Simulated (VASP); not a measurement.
# Si47SnC48 (a cell with a defect) in VASP: single point with PBEsol

Aim: the single point of Si47SnC48 (a cell with a defect) with PBEsol.

Program: VASP 6.6.1. These are calculated values, not measurements. Logs are shortened: lines on timing, memory, paths and dates and some standing lists are left out, and cuts for length are marked.

## (1) The cell of the first run

The cell holds a defect, 96 atoms: a = 9.234 Å, b = 10.663 Å, c = 10.076 Å, α = 90.00°, β = 90.00°, γ = 90.00°.

## (2) Single point, PBEsol

Input file INCAR:

```
SYSTEM = Si47SnC48
PREC = Accurate
ENCUT = 520
EDIFF = 1E-6
ISMEAR = -1
SIGMA = 0.05
LREAL = Auto
LASPH = .TRUE.
NELM = 120
ALGO = Normal
ISIF = 2
LWAVE = .FALSE.
LCHARG = .FALSE.
GGA = PS
NBANDS = 251
GGA_COMPAT = .FALSE.
```

Input file KPOINTS:

```
Automatic mesh
0
G
  1 1 1
  0 0 0
```

Input file POSCAR:

```
Si47SnC48
1.0
    9.2342040000      0.0000000000      0.0000000000
    0.0000000000     10.6627400000      0.0000000000
    0.0000000000      0.0000000000     10.0759470000
Si Sn C
47 1 48
Direct
    0.9986720000      0.9998780000      0.4999160000
    0.3339590000      0.0007460000      0.4996310000
    0.1642710000      0.2465530000      0.4994670000
    0.9978590000      0.4995350000      0.4996170000
    0.6692270000      0.9998870000      0.4999150000
    0.5036290000      0.2465350000      0.4994790000
    0.1654590000      0.7543570000      0.4994160000
    0.8340000000      0.2502690000      0.4999010000
    0.6702120000      0.4994470000      0.4995670000
    0.5024770000      0.7543560000      0.4994040000
    0.8339320000      0.7492060000      0.4994220000
    0.9997460000      0.1661960000      0.2501290000
    0.3337770000      0.1667710000      0.2496560000
    0.1639800000      0.4150690000      0.2470980000
    0.0005460000      0.6667690000      0.2494800000
    0.6678190000      0.1661990000      0.2501720000
    0.5035900000      0.4150470000      0.2470480000
    0.3337710000      0.6703620000      0.2470490000
    0.1665370000      0.9176580000      0.2500270000
    0.8337140000      0.4168780000      0.2504490000
    0.6670350000      0.6667640000      0.2494340000
    0.5010130000      0.9176890000      0.2500520000
    0.8337630000      0.9162810000      0.2496290000
    0.1668950000      0.0830730000      0.7496760000
    0.0004050000      0.3334740000      0.7501190000
    0.5006100000      0.0830520000      0.7496740000
    0.3337520000      0.3314290000      0.7548230000
    0.1651760000      0.5846340000      0.7548840000
    0.0000380000      0.8336360000      0.7497090000
    0.8337360000      0.0837080000      0.7500980000
    0.6670690000      0.3334180000      0.7501570000
    0.5022470000      0.5845840000      0.7548990000
    0.3337230000      0.8335860000      0.7499500000
    0.8337210000      0.5835100000      0.7495650000
    0.6674720000      0.8336140000      0.7497150000
    0.0000740000      0.0000890000      0.9995760000
    0.3337480000      0.9998950000      0.9997360000
    0.1665160000      0.2488300000      0.0002610000
    0.9993040000      0.5003020000      0.0001120000
    0.6674580000      0.0000980000      0.9995600000
    0.5010000000      0.2487990000      0.0002440000
    0.3337910000      0.5001920000      0.0012500000
    0.1661950000      0.7512150000      0.0001580000
    0.8337570000      0.2503170000      0.0000390000
    0.6681710000      0.5003010000      0.0001320000
    0.5013520000      0.7511920000      0.0002080000
    0.8337480000      0.7500830000      0.9995070000
    0.3341330000      0.5003150000      0.5011700000
    0.9999590000      0.0000610000      0.1868460000
    0.3338060000      0.0001320000      0.1872950000
    0.1664750000      0.2486060000      0.1865150000
    0.9991840000      0.5003910000      0.1862820000
    0.6676670000      0.0000690000      0.1868350000
    0.5011690000      0.2485760000      0.1864970000
    0.3338010000      0.5002360000      0.1900200000
    0.1660320000      0.7514950000      0.1863900000
    0.8338080000      0.2503150000      0.1875390000
    0.6684430000      0.5004010000      0.1863020000
    0.5016110000      0.7515170000      0.1864260000
    0.8338470000      0.7498660000      0.1868970000
    0.9999160000      0.0001100000      0.6872560000
    0.3336960000      0.0000960000      0.6870430000
    0.1671460000      0.2501130000      0.6875030000
    0.0009250000      0.5002490000      0.6875010000
    0.6674730000      0.0000970000      0.6872570000
    0.5002240000      0.2500910000      0.6874640000
    0.3336070000      0.5001610000      0.7082920000
    0.1669820000      0.7500790000      0.6873720000
    0.8336980000      0.2503020000      0.6873730000
    0.6664780000      0.5001600000      0.6875030000
    0.5003960000      0.7500690000      0.6874000000
    0.8336830000      0.7499260000      0.6867900000
    0.9982010000      0.1645840000      0.4379980000
    0.3339080000      0.1672410000      0.4377850000
    0.1507110000      0.4077490000      0.4317210000
    0.0013240000      0.6664290000      0.4376820000
    0.6696510000      0.1646300000      0.4380470000
    0.5173470000      0.4075890000      0.4315320000
    0.3338840000      0.6846260000      0.4317330000
    0.1654920000      0.9197740000      0.4379850000
    0.8339700000      0.4169030000      0.4382960000
    0.6665740000      0.6663930000      0.4376480000
    0.5023110000      0.9198160000      0.4379790000
    0.8338820000      0.9149850000      0.4375700000
    0.1669490000      0.0827790000      0.9374330000
    0.0005720000      0.3335080000      0.9380640000
    0.5005870000      0.0827600000      0.9374290000
    0.3337820000      0.3318040000      0.9415950000
    0.1656500000      0.5843700000      0.9415240000
    0.9998620000      0.8337120000      0.9373330000
    0.8337720000      0.0838370000      0.9379130000
    0.6669360000      0.3334940000      0.9381000000
    0.5018890000      0.5843730000      0.9415490000
    0.3337800000      0.8332930000      0.9379000000
    0.8337260000      0.5836490000      0.9370020000
    0.6676710000      0.8337350000      0.9373400000
```

Potentials or basis: VASP PAW PBE potentials, release 64 (Si, Sn_d, C).

Run with:

```sh
$ cat potpaw_PBE.64/Si/POTCAR potpaw_PBE.64/Sn_d/POTCAR potpaw_PBE.64/C/POTCAR > POTCAR
$ mpirun -np 1 vasp_gam > vasp.out
```

OUTCAR:

```text
SYSTEM = Si47SnC48
   PREC = Accurate
   ENCUT = 520
   EDIFF = 1E-6
   ISMEAR = -1
   LREAL = Auto
   LASPH = .TRUE.
   NELM = 120
   ISIF = 2
   GGA = PS

 ion  position               nearest neighbor table
   1  0.999  1.000  0.500-  73 1.86  80 1.87  84 1.88  61 1.89   7 3.04   5 3.04   3 3.04   8 3.07
                            11 3.08  30 3.08  23 3.08  29 3.08  12 3.08  19 3.08  24 3.09   2 3.10
   2  0.334  0.001  0.500-  74 1.88  83 1.88  80 1.88  62 1.89   7 3.05   6 3.05  10 3.05   3 3.05
                            13 3.08  26 3.08  22 3.08  24 3.08  19 3.08  33 3.09   5 3.10   1 3.10
   3  0.164  0.247  0.499-  75 1.85  73 1.87  74 1.89  63 1.90   1 3.04   8 3.05   2 3.05  12 3.06
                            24 3.07  13 3.08  25 3.09   4 3.10  14 3.11  48 3.13   6 3.13  27 3.14
   4  0.998  0.500  0.500-  75 1.85  81 1.86  76 1.89  64 1.89   9 3.03   8 3.06  20 3.06  11 3.06
                            34 3.07  25 3.08  15 3.09   3 3.10  14 3.10  48 3.11   7 3.13  28 3.13
   5  0.669  1.000  0.500-  77 1.86  83 1.87  84 1.88  65 1.89  10 3.04   1 3.04   6 3.04   8 3.07
                            11 3.08  30 3.08  23 3.08  16 3.08  35 3.08  22 3.09  26 3.09   2 3.10
   6  0.504  0.247  0.499-  78 1.85  77 1.87  74 1.89  66 1.89   5 3.04   8 3.05   2 3.05  16 3.06
                            26 3.07  31 3.08  13 3.09   9 3.10  17 3.11  48 3.13   3 3.13  27 3.15
   7  0.165  0.754  0.499-  79 1.85  80 1.87  76 1.89  68 1.89   1 3.04   2 3.05  19 3.06  11 3.06
                            29 3.07  33 3.08  15 3.09  18 3.11  10 3.11  48 3.12   4 3.13  28 3.15
   8  0.834  0.250  0.500-  73 1.88  77 1.88  81 1.88  69 1.89   3 3.05   6 3.05   9 3.06   4 3.06
                             1 3.07   5 3.07  20 3.08  12 3.08  16 3.08  25 3.08  30 3.08  31 3.09
   9  0.670  0.499  0.500-  78 1.85  81 1.86  82 1.89  70 1.89   4 3.03   8 3.06  20 3.06  11 3.06
[... 125 lines left out ...]
  95  0.834  0.584  0.937-  45 1.88  39 1.88  47 1.88  34 1.89
  96  0.668  0.834  0.937-  46 1.88  40 1.88  47 1.88  35 1.89

  LATTYP: Found a simple orthorhombic cell.
 ALAT       =     9.2342040000
 B/A-ratio  =     1.0911549063
 C/A-ratio  =     1.1547005026

  Lattice vectors:

 A1 = (  -9.2342040000,   0.0000000000,   0.0000000000)
 A2 = (   0.0000000000,   0.0000000000,  10.0759470000)
 A3 = (   0.0000000000,  10.6627400000,   0.0000000000)

Analysis of symmetry for initial positions (statically):
=====================================================================
 Subroutine PRICEL returns:
 Original cell was already a primitive cell.

 Routine SETGRP: Setting up the symmetry group for a
 simple orthorhombic supercell.

 Subroutine GETGRP returns: Found  1 space group operations
 (whereof  1 operations were pure point group operations)
 out of a pool of  8 trial point group operations.

The static configuration has the point symmetry C_1 .

Analysis of symmetry for dynamics (positions and initial velocities):
=====================================================================
 Subroutine PRICEL returns:
 Original cell was already a primitive cell.

 Routine SETGRP: Setting up the symmetry group for a
 simple orthorhombic supercell.

 Subroutine GETGRP returns: Found  1 space group operations
 (whereof  1 operations were pure point group operations)
 out of a pool of  8 trial point group operations.

The dynamic configuration has the point symmetry C_1 .

 Subroutine INISYM returns: Found  1 space group operations
 (whereof  1 operations are pure point group operations),
 and found     1 'primitive' translations

----------------------------------------------------------------------------------------

                                     Primitive cell
[... 222 lines left out ...]
   NGXF,Y,Z  is equivalent  to a cutoff of  25.20, 24.95, 26.40 a.u.
 SYSTEM =  Si47SnC48
   PREC   = accura    normal or accurate (medium, high low for compatibility)
   ISTART =      0    job   : 0-new  1-cont  2-samecut
   ICHARG =      2    charge: 1-file 2-atom 10-const
   ISPIN  =      1    spin polarized calculation?
   LNONCOLLINEAR =      F non collinear calculations
   LSORBIT =      F    spin-orbit coupling
   LASPH  =      T    aspherical Exc in radial PAW
   ENCUT  =  520.0 eV  38.22 Ry    6.18 a.u.  17.17 19.83 18.73*2*pi/ulx,y,z
   NELM   =    120;   NELMIN=  2; NELMDL= -5     # of ELM steps
   EDIFF  = 0.1E-05   stopping-criterion for ELM
   LREAL  =      T    real-space projection
   EDIFFG = 0.1E-04   stopping-criterion for IOM
   NSW    =      0    number of steps for IOM
   IBRION =     -1    ionic relax: 0-MD 1-quasi-New 2-CG
   NFREE  =      0    steps in history (QN), initial steepest desc. (CG)
   ISIF   =      2    stress and relaxation
   ISYM   =      2    0-nonsym 1-usesym 2-fastsym
   POTIM  = 0.5000    time-step for ionic-motion
   TEBEG  =    0.0;   TEEND  =   0.0 temperature during run
   PSTRESS=    0.0 pullay stress
   NELECT =     394.0000    total number of electrons
   NUPDOWN=      -1.0000    fix difference up-down
   EMIN   =  10.00;   EMAX   =-10.00  energy-range for DOS
   EFERMI =   0.00;   METHOD = LEGACY
   ISMEAR =    -1;   SIGMA  =   0.05  broadening in eV -4-tet -1-fermi 0-gaus
   EFERMI_NEDOS =   21; number of points for ismear=-14 and -15
   IALGO  =     38    algorithm
   IMIX   =      4    mixing-type and parameters
     AMIX     =   0.40;   BMIX     =  1.00
     AMIX_MAG =   1.60;   BMIX_MAG =  1.00
  volume/ion in A,a.u.               =      10.33        69.74
  Fermi-wavevector in a.u.,A,eV,Ry     =   1.203341  2.273985 19.701651  1.448030
  Thomas-Fermi vector in A             =   2.339097
   LORBIT       =      0    0 simple, 1 ext, 2 COOP (PROOUT), +10 PAW based schemes
   GGA     = PS    functional components
   LHFCALC =     F    Hartree Fock is set to
   AEXX    =    0.0000 exact exchange contribution
   IVDW    =     0    specifies the selected vdW correction
   LEPSILON=     F    determine dielectric tensor
   LRPA    =     F    only Hartree local field effects (RPA)
 non-spin polarized calculation
  energy-cutoff  :      520.00
  volume of cell :      992.10
 maximum number of plane-waves:     13365
 NGX is ok and might be reduce to    70

 number of electron     394.0000022 magnetization

 Free energy of the ion-electron system (eV)
  ---------------------------------------------------
  ext. energy  EPLUGINS =         0.00000000
  ---------------------------------------------------
  free energy    TOTEN  =      -755.48652849 eV

  energy without entropy =     -755.48652849  energy(sigma->0) =     -755.48652849

 E-fermi :   9.3449     XC(G=0): -11.5412

 val. band max:        8.3029222425   @ k =   0.0000   0.0000   0.0000
 cond. band min:      10.3583419780   @ k =   0.0000   0.0000   0.0000
 fundamental gap:      2.0554197355
 Fermi energy:         9.3449021452

 k-point     1 :       0.0000    0.0000    0.0000
  band No.  band energies     occupation
      1     -12.3509      2.00000
      2     -12.3489      2.00000
      3     -12.3448      2.00000
      4     -12.1888      2.00000
      5     -12.1837      2.00000
      6      -7.2811      2.00000
[... 201 lines left out ...]
    208      11.9026      0.00000
    209      11.9457      0.00000
 [bands above 209 left out]

------------------------ aborting loop because EDIFF is reached ----------------------------------------

  FORCE on cell =-STRESS in cart. coord.  units (eV):
  Direction    XX          YY          ZZ          XY          YZ          ZX
  --------------------------------------------------------------------------------------
  -------------------------------------------------------------------------------------
  Total       26.5906577      7.9556138     12.7971793     -0.0986294      0.0853430     -0.0559000
  in kB       42.9423199     12.8478400     20.6666783     -0.1592806      0.1378238     -0.0902752
  external PRESSURE =      25.4856127 kB  Pullay stress =       0.0000000 kB

 VOLUME and BASIS-vectors are now :
 -----------------------------------------------------------------------------
  energy-cutoff  :      520.00
  volume of cell :      992.10
      direct lattice vectors                 reciprocal lattice vectors
     9.234204000  0.000000000  0.000000000     0.108293037  0.000000000  0.000000000
     0.000000000 10.662740000  0.000000000     0.000000000  0.093784524  0.000000000
     0.000000000  0.000000000 10.075947000     0.000000000  0.000000000  0.099246254

 POSITION                                       TOTAL-FORCE (eV/Angst)
 -----------------------------------------------------------------------------------
      9.22194     10.66144      5.03713        -0.037344     -0.058472      0.056837
      3.08385      0.00795      5.03426        -0.018858     -0.054001      0.061711
      1.51691      2.62893      5.03260         0.008044     -0.009454      0.061169
      9.21443      5.32641      5.03411        -0.104233     -0.068791      0.063246
      6.17978     10.66154      5.03712         0.005473     -0.053284      0.057566
      4.65061      2.62874      5.03272        -0.027484     -0.011669      0.052055
[... 88 lines left out ...]
      7.69880      6.22330      9.44118         0.002256     -0.087521      0.063431
      6.16541      8.88990      9.44459         0.008397     -0.085113      0.084672
 -----------------------------------------------------------------------------------
    total drift:                                0.003026     -0.033070      0.031954

  FREE ENERGIE OF THE ION-ELECTRON SYSTEM (eV)
  ---------------------------------------------------
  free  energy   TOTEN  =      -755.4865284943 eV

  energy  without entropy=     -755.4865284870  energy(sigma->0) =     -755.48652849
```

Run time: 4.2 min. Hardware: 1 thread of Oxide Virtual Turin-like, shared host; peak memory 0.83 GiB.

What came out:

* Free energy: -755.4865 eV
* Pressure: 2.5 GPa
* Largest force: 0.215 eV/Å
* Band gap on the k mesh: 2.06 eV

Forces on the atoms (eV/Å):
```
Si  -0.037 -0.058  0.057
Si  -0.019 -0.054  0.062
Si   0.008 -0.009  0.061
Si  -0.104 -0.069  0.063
Si   0.005 -0.053  0.058
Si  -0.027 -0.012  0.052
Si   0.006 -0.088  0.063
Si  -0.019 -0.067  0.063
Si   0.058 -0.062  0.073
Si  -0.039 -0.093  0.061
Si  -0.006 -0.046  0.055
Si   0.000  0.042 -0.113
Si   0.011  0.042 -0.117
Si   0.032  0.039 -0.063
Si   0.005  0.032 -0.125
Si   0.014  0.038 -0.117
Si  -0.018  0.035 -0.075
Si   0.011  0.013 -0.092
Si   0.009  0.027 -0.122
Si   0.028  0.053 -0.125
Si   0.011  0.038 -0.114
Si   0.006  0.024 -0.129
Si   0.012  0.034 -0.106
Si  -0.022 -0.036 -0.100
Si  -0.007 -0.047 -0.103
Si  -0.002 -0.035 -0.100
Si  -0.011 -0.006 -0.147
Si   0.062 -0.066 -0.131
Si  -0.007 -0.056 -0.109
Si  -0.002 -0.032 -0.107
Si  -0.008 -0.044 -0.109
Si  -0.070 -0.063 -0.134
Si   0.000 -0.048 -0.104
Si  -0.005 -0.055 -0.099
Si  -0.018 -0.054 -0.106
Si   0.003  0.059  0.044
Si   0.005  0.055  0.053
Si   0.014  0.075  0.056
Si  -0.007  0.064  0.058
Si   0.001  0.061  0.051
Si  -0.006  0.073  0.063
Si  -0.007  0.054  0.098
Si   0.012  0.047  0.050
Si   0.002  0.061  0.053
Si   0.016  0.059  0.056
Si  -0.008  0.058  0.043
Si   0.005  0.044  0.053
Sn  -0.016 -0.006  0.108
C   -0.005 -0.043 -0.024
C   -0.005 -0.033 -0.020
C   -0.007 -0.057 -0.037
C   -0.019 -0.038 -0.024
C   -0.015 -0.043 -0.018
C   -0.006 -0.054 -0.040
C   -0.003 -0.039 -0.041
C   -0.012 -0.021 -0.018
C   -0.004 -0.045 -0.019
C   -0.009 -0.037 -0.037
C   -0.006 -0.027 -0.022
C   -0.012 -0.034 -0.014
C    0.024  0.047 -0.026
C    0.015  0.039 -0.040
C    0.020  0.027 -0.040
C   -0.002  0.069 -0.030
C    0.002  0.046 -0.019
C    0.009  0.032 -0.032
C    0.028  0.077 -0.013
C    0.001  0.051 -0.029
C    0.016  0.033 -0.033
C    0.012  0.076 -0.034
C    0.025  0.046 -0.036
C    0.016  0.039 -0.034
C   -0.024  0.099  0.079
C    0.000  0.102  0.086
C    0.168 -0.052 -0.019
C    0.009  0.118  0.091
C    0.020  0.088  0.075
C   -0.166 -0.013  0.003
C    0.019  0.170  0.067
C    0.068  0.126  0.078
C    0.013  0.164  0.138
C   -0.011  0.110  0.095
C   -0.042  0.101  0.074
C    0.009  0.060  0.078
C    0.000 -0.110  0.082
C    0.001 -0.097  0.087
C   -0.004 -0.113  0.076
C    0.002 -0.071  0.120
C    0.048 -0.118  0.094
C   -0.010 -0.088  0.081
C   -0.002 -0.077  0.080
C    0.002 -0.093  0.084
C   -0.042 -0.114  0.089
C   -0.002 -0.096  0.094
C    0.002 -0.088  0.063
C    0.008 -0.085  0.085
```

Stress tensor (GPa, compression positive):
```
 4.29 -0.02 -0.01
-0.02  1.28  0.01
-0.01  0.01  2.07
```

Levels at points of the mesh, in eV from the valence-band top:
```csv
k point,band 195,band 196,band 197,band 198,band 199,band 200
"(0.00, 0.00, 0.00)",-0.07,-0.02,0.00,2.06,2.20,2.88
```

Caveat: the k points lie up to 0.68 Å⁻¹ apart; the PAW data sets were made with another functional, which shifts forces and pressure a little; spin-orbit coupling is left out, which moves the levels of the heavy elements.
